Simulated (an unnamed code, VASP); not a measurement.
**One calculation of BN, two programs**

POSCAR

```
BN
1.0
    0.0000000000      1.7921820000      1.7921820000
    1.7921820000      0.0000000000      1.7921820000
    1.7921820000      1.7921820000      0.0000000000
B N
1 1
Direct
    0.0000000000      0.0000000000      0.0000000000
    0.2500000000      0.2500000000      0.2500000000
```

Contents of INCAR.step1:

```
SYSTEM = BN
PREC     = Accurate       ! precision mode
ENCUT    = 1460           ! plane-wave cutoff, eV
ISMEAR   = 0              ! smearing method
SIGMA    = 0.01           ! smearing width, eV
LREAL    = .FALSE.        ! projectors in reciprocal space
LASPH    = .TRUE.         ! aspherical terms in the spheres
NELM     = 120            ! most SCF steps
NBANDS   = 11             ! bands
GGA      = PE             ! functional
ALGO     = Normal         ! electronic algorithm
EDIFF    = 1E-5           ! SCF threshold, eV
LWAVE    = .TRUE.         ! write WAVECAR
LCHARG   = .FALSE.        ! write CHGCAR
GGA_COMPAT= .FALSE.
```

Contents of INCAR.step2:

```
SYSTEM = BN
PREC     = Accurate       ! precision mode
ENCUT    = 1460           ! plane-wave cutoff, eV
EDIFF    = 1E-6           ! SCF threshold, eV
ISMEAR   = 0              ! smearing method
SIGMA    = 0.01           ! smearing width, eV
LREAL    = .FALSE.        ! projectors in reciprocal space
LASPH    = .TRUE.         ! aspherical terms in the spheres
NELM     = 120            ! most SCF steps
ALGO     = Normal         ! electronic algorithm
ISIF     = 2              ! what is computed and relaxed
LWAVE    = .FALSE.        ! write WAVECAR
LCHARG   = .FALSE.        ! write CHGCAR
METAGGA  = R2SCAN         ! meta-GGA
LMIXTAU  = .TRUE.       
NBANDS   = 11             ! bands
ISTART   = 1            
GGA_COMPAT= .FALSE.
```

Contents of KPOINTS:

```
Automatic mesh
0
G
  12 12 12
  0 0 0
```

Input for the unnamed code:

```yaml
crystal:
  lattice:
    - [0.0, 1.792182, 1.792182]
    - [1.792182, 0.0, 1.792182]
    - [1.792182, 1.792182, 0.0]
  atoms:
    - { symbol: B, position: [0.0, 0.0, 0.0] }
    - { symbol: "N", position: [0.25, 0.25, 0.25] }
scf:
  occupations: { method: fixed }
output:
  stress: true
hamiltonian:
  xc: r2scan
kpoints:
  mp_grid: { grid: [12, 12, 12] }
```

Alike in both runs: task single point; functional r2SCAN; k mesh 12 × 12 × 12; no spin polarisation.

|  | VASP | unnamed code |
| --- | --- | --- |
| version | VASP 6.6.1 | unnamed code |
| potentials or method | VASP PAW PBE potentials, release 64 (B_h, N_h) | scalar-relativistic, plane waves, PAW |
| plane-wave cutoff (eV) | 1460 | 500 |
| occupations | gaussian, width 0.01 eV | fixed |
| valence electrons in the cell | 8 | 8 |

VASP gave:

* pressure (GPa): 8.1

**Question.** Which values does the unnamed code return?

**Answer.** Pressure (GPa): 8.6.

VASP's potentials were made for PBE, not for r2SCAN.

Cost of the runs:

|  | unnamed code | VASP |
| --- | --- | --- |
| wall time | 2.8 s | not given |
| run on | 2 threads | 1 core |
| processor | Intel Xeon at 2.3 GHz | Intel Xeon Platinum 8375C (Ice Lake) |
| launch command | `dft run input.yaml --threads 2 --pin off --max-ram 8192MiB --backend cpu --events-out ev --progress --plain --runs-dir out` | `mpirun -np 1 vasp_std > vasp.out` |

Each time is that of a single run on a host shared with other jobs, which can slow it. A time includes anything else that the run computed. The unnamed code was a development build. These times show the scale of the cost.
